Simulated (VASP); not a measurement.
A run of VASP 6.6.1 is set up as follows.

File POSCAR:

```
InSb3
1.0
    0.0000000000      3.8482603007      3.8482603007
    3.8482603007      0.0000000000      3.8482603007
    3.8482603007      3.8482603007      0.0000000000
In Sb
1 3
Direct
    0.0000000000      0.0000000000      0.0000000000
    0.2500000000      0.2500000000      0.2500000000
    0.7500000000      0.7500000000      0.7500000000
    0.5000000000      0.5000000000      0.5000000000
```

INCAR.step1

```
PREC = Accurate
ENCUT = 520
ISMEAR = 0
SIGMA = 0.1
LREAL = F
LASPH = T
NELM = 60
NBANDS = 22
GGA = PE
ALGO = Normal
EDIFF = 1E-4
LWAVE = T
LCHARG = F
```

File INCAR.step2:

```
PREC = Accurate
ENCUT = 520
EDIFF = 1E-7
ISMEAR = 0
SIGMA = 0.1
LREAL = F
LASPH = T
NELM = 60
ALGO = Normal
ISIF = 2
LWAVE = F
LCHARG = T
METAGGA = R2SCAN
LMIXTAU = T
IVDW = 12
VDW_S6 = 1.0
VDW_S8 = 0.78981345
VDW_A1 = 0.49484001
VDW_A2 = 5.73083694
LELF = T
LVHAR = T
NBANDS = 22
ISTART = 1
```

KPOINTS

```
Automatic mesh
0
Gamma
  10 10 10
```

Potentials or basis: VASP PAW PBE potentials, release 64 (In_d, Sb).

The run is started by

```console
$ cat potpaw_PBE.64/In_d/POTCAR potpaw_PBE.64/Sb/POTCAR > POTCAR
$ cp INCAR.step1 INCAR
$ mpirun -np 1 vasp_std > vasp.out
$ cp INCAR.step2 INCAR
$ mpirun -np 1 vasp_std > vasp.out
```

Question: Estimate the band gap on the k mesh.

Answer: Zero (bands 14 and 15 overlap by 3.40 eV).

Question: Predict the pressure.

Answer: -4.2 GPa.

Question: What does it give for the dispersion energy per atom?

Answer: -0.210 eV.

Caveat: the cell stands under tension; the PAW data sets were made with another functional, which shifts forces and pressure a little; spin-orbit coupling is left out, which moves the levels of the heavy elements.

Run time: the r2SCAN+D3(BJ) single point behind this (4 atoms in its input) took 6.3 min on one MPI rank of Intel Xeon 8481C. The host was shared with other jobs, which can slow a run.
